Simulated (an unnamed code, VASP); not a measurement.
## La3SiS: VASP beside the unnamed code

```
CELL_PARAMETERS angstrom
5.11439 0.00000 0.00000
0.00000 5.11439 0.00000
0.00000 0.00000 5.11439
ATOMIC_POSITIONS crystal
La 0.50000 0.50000 0.00000
La 0.00000 0.50000 0.50000
La 0.50000 0.00000 0.50000
S 0.50000 0.50000 0.50000
Si 0.00000 0.00000 0.00000
```

Alike in both runs: task single point; functional r2SCAN; k mesh 7 × 7 × 7; occupations methfessel-paxton of order 1, width 0.1148 eV; no spin polarisation.

|  | VASP | unnamed code |
| --- | --- | --- |
| version | VASP 6.6.1 | unnamed code |
| potentials or method | VASP PAW PBE potentials, release 64 (La, S, Si) | PAW plane waves |
| plane-wave cutoff (eV) | 550 | 500 |
| valence electrons in the cell | 43 | 43 |

|  | VASP | unnamed code | unnamed code less VASP |
| --- | --- | --- | --- |
| pressure (GPa) | 13.5 | 13.7 | +0.25 |

VASP's potentials were made for PBE, not for r2SCAN.

Spin-orbit coupling is off throughout.
